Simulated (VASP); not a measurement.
# InGaN2 (Fd-3m) in VASP: single point with PBE

Aim: the single point of InGaN2 with PBE.

Everything below comes from runs of VASP 6.6.1. Logs are shortened: lines on timing, memory, paths and dates and some standing lists are left out, and cuts for length are marked.

## (1) The cell of the first run

The structure is cubic, space group Fd-3m (No. 227). The conventional cell has a = 7.851 Å, b = 7.851 Å, c = 7.851 Å, α = 90.00°, β = 90.00°, γ = 90.00°. Within 4.3 Å of In (site symmetry -43m) lie 12 N at 3.25 Å and 4 In at 3.40 Å and 10 Ga at 3.40 to 3.93 Å. Within 2.3 Å of Ga (site symmetry -43m) lie 4 N at 1.70 Å. Within 2.3 Å of N (site symmetry -3m) lie 2 Ga at 1.70 Å.

## (2) Single point, PBE

INCAR reads:

```
SYSTEM = InGaN2
PREC     = Accurate       ! precision mode
ENCUT    = 520            ! plane-wave cutoff, eV
EDIFF    = 1E-6           ! SCF threshold, eV
ISMEAR   = 0              ! smearing method
SIGMA    = 0.1            ! smearing width, eV
LREAL    = .FALSE.        ! projectors in reciprocal space
LASPH    = .TRUE.         ! aspherical terms in the spheres
NELM     = 80             ! most SCF steps
ALGO     = Normal         ! electronic algorithm
ISIF     = 2              ! what is computed and relaxed
LWAVE    = .FALSE.        ! write WAVECAR
LCHARG   = .TRUE.         ! write CHGCAR
GGA      = PE             ! functional
LELF     = .TRUE.         ! ELF
LVHAR    = .TRUE.       
NBANDS   = 46             ! bands
```

KPOINTS reads:

```
Automatic mesh
0
G
  4 4 4
  0 0 0
```

POSCAR reads:

```
InGaN2
1.0
    0.0000000000      3.9255772800      3.9255772800
    3.9255772800      0.0000000000      3.9255772800
    3.9255772800      3.9255772800      0.0000000000
In Ga N
2 2 4
Direct
    0.5000000000      0.5000000000      0.5000000000
    0.7500000000      0.7500000000      0.7500000000
    0.2500000000      0.2500000000      0.2500000000
    0.0000000000      0.0000000000      0.0000000000
    0.1250000000      0.1250000000      0.1250000000
    0.6250000000      0.1250000000      0.1250000000
    0.1250000000      0.1250000000      0.6250000000
    0.1250000000      0.6250000000      0.1250000000
```

Potentials or basis: VASP PAW PBE potentials, release 64 (In_d, Ga_d, N).

On the command line:

```bash
$ cat potpaw_PBE.64/In_d/POTCAR potpaw_PBE.64/Ga_d/POTCAR potpaw_PBE.64/N/POTCAR > POTCAR
$ mpirun -np 1 vasp_std > vasp.out
```

OUTCAR:

```text
SYSTEM = InGaN2
   PREC = Accurate
   ENCUT = 520
   EDIFF = 1E-6
   ISMEAR = 0
   LREAL = .FALSE.
   LASPH = .TRUE.
   NELM = 80
   ISIF = 2
   GGA = PE

 ion  position               nearest neighbor table
   1  0.500  0.500  0.500-   3 3.40   3 3.40   3 3.40   2 3.40   2 3.40   2 3.40   3 3.40   2 3.40

   2  0.750  0.750  0.750-   1 3.40   1 3.40   1 3.40   4 3.40   4 3.40   4 3.40   4 3.40   1 3.40

   3  0.250  0.250  0.250-   6 1.70   7 1.70   8 1.70   5 1.70   1 3.40   1 3.40   1 3.40   1 3.40

   4  0.000  0.000  0.000-   6 1.70   7 1.70   8 1.70   5 1.70   2 3.40   2 3.40   2 3.40   2 3.40

   5  0.125  0.125  0.125-   3 1.70   4 1.70
   6  0.625  0.125  0.125-   3 1.70   4 1.70
   7  0.125  0.125  0.625-   3 1.70   4 1.70
   8  0.125  0.625  0.125-   3 1.70   4 1.70

  LATTYP: Found a face centered cubic cell.
 ALAT       =     7.8511545600

  Lattice vectors:

 A1 = (   0.0000000000,   3.9255772800,   3.9255772800)
 A2 = (   3.9255772800,   0.0000000000,   3.9255772800)
 A3 = (   3.9255772800,   3.9255772800,   0.0000000000)

Analysis of symmetry for initial positions (statically):
=====================================================================
 Subroutine PRICEL returns:
 Original cell was already a primitive cell.

 Routine SETGRP: Setting up the symmetry group for a
 face centered cubic supercell.

 Subroutine GETGRP returns: Found 48 space group operations
 (whereof 24 operations were pure point group operations)
 out of a pool of 48 trial point group operations.

The static configuration has the point symmetry T_d .
 The point group associated with its full space group is O_h .

Analysis of symmetry for dynamics (positions and initial velocities):
=====================================================================
 Subroutine PRICEL returns:
 Original cell was already a primitive cell.

 Routine SETGRP: Setting up the symmetry group for a
 face centered cubic supercell.

 Subroutine GETGRP returns: Found 48 space group operations
 (whereof 24 operations were pure point group operations)
 out of a pool of 48 trial point group operations.

The dynamic configuration has the point symmetry T_d .
 The point group associated with its full space group is O_h .

 Subroutine INISYM returns: Found 48 space group operations
 (whereof 24 operations are pure point group operations),
 and found     1 'primitive' translations

----------------------------------------------------------------------------------------

                                     Primitive cell

  volume of cell :     120.9875

  direct lattice vectors                    reciprocal lattice vectors
     0.000000000  3.925577280  3.925577280    -0.127369802  0.127369802  0.127369802
     3.925577280  0.000000000  3.925577280     0.127369802 -0.127369802  0.127369802
     3.925577280  3.925577280  0.000000000     0.127369802  0.127369802 -0.127369802

  length of vectors
     5.551604630  5.551604630  5.551604630     0.220610968  0.220610968  0.220610968

  position of ions in fractional coordinates (direct lattice)
     0.500000000  0.500000000  0.500000000
     0.750000000  0.750000000  0.750000000
     0.250000000  0.250000000  0.250000000
     0.000000000  0.000000000  0.000000000
     0.125000000  0.125000000  0.125000000
     0.625000000  0.125000000  0.125000000
     0.125000000  0.125000000  0.625000000
     0.125000000  0.625000000  0.125000000

  ion indices of the primitive-cell ions
   primitive index   ion index
                 1           1
                 2           2
                 3           3
                 4           4
                 5           5
                 6           6
                 7           7
                 8           8

----------------------------------------------------------------------------------------

 KPOINTS: Automatic mesh

Automatic generation of k-mesh.
 Grid dimensions read from file:
 generate k-points for:    4    4    4

 Generating k-lattice:

  Cartesian coordinates                     Fractional coordinates (reciprocal lattice)
    -0.031842450  0.031842450  0.031842450     0.250000000  0.000000000  0.000000000
     0.031842450 -0.031842450  0.031842450     0.000000000  0.250000000  0.000000000
     0.031842450  0.031842450 -0.031842450     0.000000000  0.000000000  0.250000000

  Length of vectors
     0.055152742  0.055152742  0.055152742

  Shift w.r.t. Gamma in fractional coordinates (k-lattice)
     0.000000000  0.000000000  0.000000000

 Subroutine IBZKPT returns following result:
 ===========================================

 Found      8 irreducible k-points:

 Following reciprocal coordinates:
            Coordinates               Weight
  0.000000  0.000000  0.000000      1.000000
  0.250000  0.000000  0.000000      8.000000
  0.500000  0.000000  0.000000      4.000000
  0.250000  0.250000  0.000000      6.000000
  0.500000  0.250000  0.000000     24.000000
 -0.250000  0.250000  0.000000     12.000000
  0.500000  0.500000  0.000000      3.000000
 -0.250000  0.500000  0.250000      6.000000
   k-points           NKPTS =      8   k-points in BZ     NKDIM =      8   number of bands    NBANDS=     46
   number of dos      NEDOS =    301   number of ions     NIONS =      8
   total plane-waves  NPLWV =  74088
   dimension x,y,z NGX =    42 NGY =   42 NGZ =   42
   dimension x,y,z NGXF=    84 NGYF=   84 NGZF=   84
   ions per type =               2   2   4
   NGX,Y,Z   is equivalent  to a cutoff of  12.58, 12.58, 12.58 a.u.
   NGXF,Y,Z  is equivalent  to a cutoff of  25.15, 25.15, 25.15 a.u.
 SYSTEM =  InGaN2
   PREC   = accura    normal or accurate (medium, high low for compatibility)
   ISTART =      0    job   : 0-new  1-cont  2-samecut
   ICHARG =      2    charge: 1-file 2-atom 10-const
   ISPIN  =      1    spin polarized calculation?
   LNONCOLLINEAR =      F non collinear calculations
   LSORBIT =      F    spin-orbit coupling
   LASPH  =      T    aspherical Exc in radial PAW
   ENCUT  =  520.0 eV  38.22 Ry    6.18 a.u.  10.32 10.32 10.32*2*pi/ulx,y,z
   NELM   =     80;   NELMIN=  2; NELMDL= -5     # of ELM steps
   EDIFF  = 0.1E-05   stopping-criterion for ELM
   LREAL  =      F    real-space projection
[... 7 lines left out ...]
   TEBEG  =    0.0;   TEEND  =   0.0 temperature during run
   PSTRESS=    0.0 pullay stress
   NELECT =      72.0000    total number of electrons
   NUPDOWN=      -1.0000    fix difference up-down
   EMIN   =  10.00;   EMAX   =-10.00  energy-range for DOS
   EFERMI =   0.00;   METHOD = LEGACY
   ISMEAR =     0;   SIGMA  =   0.10  broadening in eV -4-tet -1-fermi 0-gaus
   EFERMI_NEDOS =   21; number of points for ismear=-14 and -15
   IALGO  =     38    algorithm
   IMIX   =      4    mixing-type and parameters
     AMIX     =   0.40;   BMIX     =  1.00
     AMIX_MAG =   1.60;   BMIX_MAG =  1.00
  volume/ion in A,a.u.               =      15.12       102.06
  Fermi-wavevector in a.u.,A,eV,Ry     =   1.377015  2.602182 25.798979  1.896171
  Thomas-Fermi vector in A             =   2.502207
   LORBIT       =      0    0 simple, 1 ext, 2 COOP (PROOUT), +10 PAW based schemes
   GGA     = PE    functional components
   LHFCALC =     F    Hartree Fock is set to
   AEXX    =    0.0000 exact exchange contribution
   IVDW    =     0    specifies the selected vdW correction
   LEPSILON=     F    determine dielectric tensor
   LRPA    =     F    only Hartree local field effects (RPA)
 non-spin polarized calculation
 Gauss-broadening in eV      SIGMA  =   0.10
  energy-cutoff  :      520.00
  volume of cell :      120.99
 maximum number of plane-waves:      3287
 NGX is ok and might be reduce to    42
   NGX = 21   NGY = 21   NGZ = 21

 number of electron      72.0000019 magnetization

 Free energy of the ion-electron system (eV)
  ---------------------------------------------------
  ext. energy  EPLUGINS =         0.00000000
  ---------------------------------------------------
  free energy    TOTEN  =       -32.02231036 eV

  energy without entropy =      -31.97198870  energy(sigma->0) =      -31.99714953

 E-fermi :   4.7586     XC(G=0): -10.5779

 val. band max:        4.7215433811   @ k =   0.5000   0.2500   0.0000
 cond. band min:       4.7974062020   @ k =   0.5000   0.5000   0.0000
 fundamental gap:      0.0758628209
 Fermi energy:         4.7585598185

 k-point     1 :       0.0000    0.0000    0.0000
  band No.  band energies     occupation
      1     -11.1402      2.00000
      2     -10.3438      2.00000
      3     -10.3438      2.00000
      4     -10.3438      2.00000
      5      -8.9778      2.00000
      6      -8.9778      2.00000
[... 38 lines left out ...]
     45      13.4748      0.00000
     46      13.7561      0.00000

 k-point     2 :       0.2500    0.0000    0.0000
  band No.  band energies     occupation
      1     -11.0212      2.00000
      2     -10.3976      2.00000
      3     -10.3458      2.00000
      4     -10.3458      2.00000
      5      -8.9901      2.00000
      6      -8.9901      2.00000
[... 38 lines left out ...]
     45      14.2333      0.00000
     46      14.5624      0.00000

 k-point     3 :       0.5000    0.0000    0.0000
  band No.  band energies     occupation
      1     -10.8643      2.00000
      2     -10.4864      2.00000
      3     -10.3478      2.00000
      4     -10.3478      2.00000
      5      -9.0002      2.00000
      6      -9.0002      2.00000
[... 38 lines left out ...]
     45      14.2821      0.00000
     46      15.0058      0.00000

 k-point     4 :       0.2500    0.2500    0.0000
  band No.  band energies     occupation
      1     -10.9797      2.00000
      2     -10.4313      2.00000
      3     -10.3402      2.00000
      4     -10.3402      2.00000
      5      -8.9938      2.00000
      6      -8.9938      2.00000
[... 38 lines left out ...]
     45      13.8303      0.00000
     46      14.5391      0.00000

 k-point     5 :       0.5000    0.2500    0.0000
  band No.  band energies     occupation
      1     -10.8056      2.00000
      2     -10.5389      2.00000
      3     -10.3424      2.00000
      4     -10.3415      2.00000
      5      -9.0021      2.00000
      6      -9.0011      2.00000
[... 38 lines left out ...]
     45      14.4656      0.00000
     46      15.0186      0.00000

 k-point     6 :      -0.2500    0.2500    0.0000
  band No.  band energies     occupation
      1     -10.8722      2.00000
      2     -10.4875      2.00000
      3     -10.3480      2.00000
      4     -10.3406      2.00000
      5      -8.9991      2.00000
      6      -8.9940      2.00000
[... 38 lines left out ...]
     45      14.6168      0.00000
     46      14.7313      0.00000

 k-point     7 :       0.5000    0.5000    0.0000
  band No.  band energies     occupation
      1     -10.6680      2.00000
      2     -10.6680      2.00000
      3     -10.3371      2.00000
      4     -10.3371      2.00000
      5      -9.0020      2.00000
      6      -9.0020      2.00000
[... 38 lines left out ...]
     45      15.0770      0.00000
     46      15.0771      0.00000

 k-point     8 :      -0.2500    0.5000    0.2500
  band No.  band energies     occupation
      1     -10.6633      2.00000
      2     -10.6633      2.00000
      3     -10.3409      2.00000
      4     -10.3409      2.00000
      5      -9.0065      2.00000
      6      -9.0065      2.00000
[... 38 lines left out ...]
     45      14.4295      0.00000
     46      14.4295      0.00000

------------------------ aborting loop because EDIFF is reached ----------------------------------------

  FORCE on cell =-STRESS in cart. coord.  units (eV):
  Direction    XX          YY          ZZ          XY          YZ          ZX
  --------------------------------------------------------------------------------------
  -------------------------------------------------------------------------------------
  Total       24.2130096     24.2130096     24.2130096     -0.0000000      0.0000000     -0.0000000
  in kB      320.6407882    320.6407882    320.6407882     -0.0000000      0.0000000     -0.0000000
  external PRESSURE =     320.6407882 kB  Pullay stress =       0.0000000 kB

 VOLUME and BASIS-vectors are now :
 -----------------------------------------------------------------------------
  energy-cutoff  :      520.00
  volume of cell :      120.99
      direct lattice vectors                 reciprocal lattice vectors
     0.000000000  3.925577280  3.925577280    -0.127369802  0.127369802  0.127369802
     3.925577280  0.000000000  3.925577280     0.127369802 -0.127369802  0.127369802
     3.925577280  3.925577280  0.000000000     0.127369802  0.127369802 -0.127369802

 POSITION                                       TOTAL-FORCE (eV/Angst)
 -----------------------------------------------------------------------------------
      3.92558      3.92558      3.92558        -0.000000      0.000000     -0.000000
      5.88837      5.88837      5.88837        -0.000000     -0.000000     -0.000000
      1.96279      1.96279      1.96279        -0.000000     -0.000000     -0.000000
      0.00000      0.00000      0.00000         0.000000      0.000000      0.000000
      0.98139      0.98139      0.98139        -0.000000      0.000000     -0.000000
      0.98139      2.94418      2.94418        -0.000000      0.000000     -0.000000
      2.94418      2.94418      0.98139        -0.000000      0.000000     -0.000000
      2.94418      0.98139      2.94418        -0.000000      0.000000     -0.000000
 -----------------------------------------------------------------------------------
    total drift:                               -0.000000     -0.000000      0.000000

  FREE ENERGIE OF THE ION-ELECTRON SYSTEM (eV)
  ---------------------------------------------------
  free  energy   TOTEN  =       -32.0223103571 eV

  energy  without entropy=      -31.9719887050  energy(sigma->0) =      -31.99714953
```

Wall time 56 s (1 thread of Intel Xeon Platinum 8559C (Emerald Rapids), shared host); peak memory 0.26 GiB.

Results:

- Free energy: -32.0223 eV
- Pressure: 32.1 GPa
- Band gap on the k mesh: zero (band 36 reaches 5.15 eV, above the bottom of band 37 at 4.63 eV)

Caveat: spin-orbit coupling is left out, which moves the levels of the heavy elements.
